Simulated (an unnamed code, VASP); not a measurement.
**VNO: VASP beside the unnamed code**

```
V N O
1.0
     3.11380    0.00253    0.00000
    -0.00243    2.97354    0.00000
     0.00000    0.00000   28.94233
V N O
1 1 1
Direct
  0.16227 0.16777 0.29282
  0.16227 0.66777 0.32570
  0.66227 0.16777 0.26158
```

Alike in both runs: functional PBE; k mesh 6 × 6 × 1; occupations gaussian, width 0.1 eV; collinear spin.

The unnamed code relaxed the structure, and its values are those at the end. VASP's run is a single point on that final structure, the one shown.

|  | VASP | unnamed code |
| --- | --- | --- |
| version | VASP 6.6.1 | unnamed code |
| potentials or method | VASP PAW PBE potentials, release 64 (V_sv, N, O) | scalar-relativistic, plane waves, PAW |
| plane-wave cutoff (eV) | 520 | 420 |
| valence electrons in the cell | 24 | 24 |

The unnamed code gave:

- gap on the k mesh at the Fermi level (eV): 0.85
- least direct gap on the mesh (eV): 0.85
- rms of the force components (eV/Å): 0.005
- net moment per atom (μB): 0.00

**Question.** What did VASP give for the same quantities?

**Answer.** gap on the k mesh at the Fermi level (eV): 0.83; least direct gap on the mesh (eV): 0.83; rms of the force components (eV/Å): 0.044; net moment per atom (μB): 0.00.

The functional is the same, so the differences come from potentials, cutoffs and numerics. The unnamed code's warnings: seeded moment not kept, slab cell height set.

Cost of the runs:

- unnamed code: 18 min of wall time on 1 thread of an Intel Xeon at 2.5 GHz (Skylake/Cascade Lake), started by `dft run input.yaml --threads 1 --pin off --max-ram 2560MiB --backend cpu --events-out ev --progress --plain --runs-dir out`.

Each run was timed once on a host shared with other jobs, which can slow it. The unnamed code's time covers its whole relaxation, of 13 steps. The unnamed code was a development build.
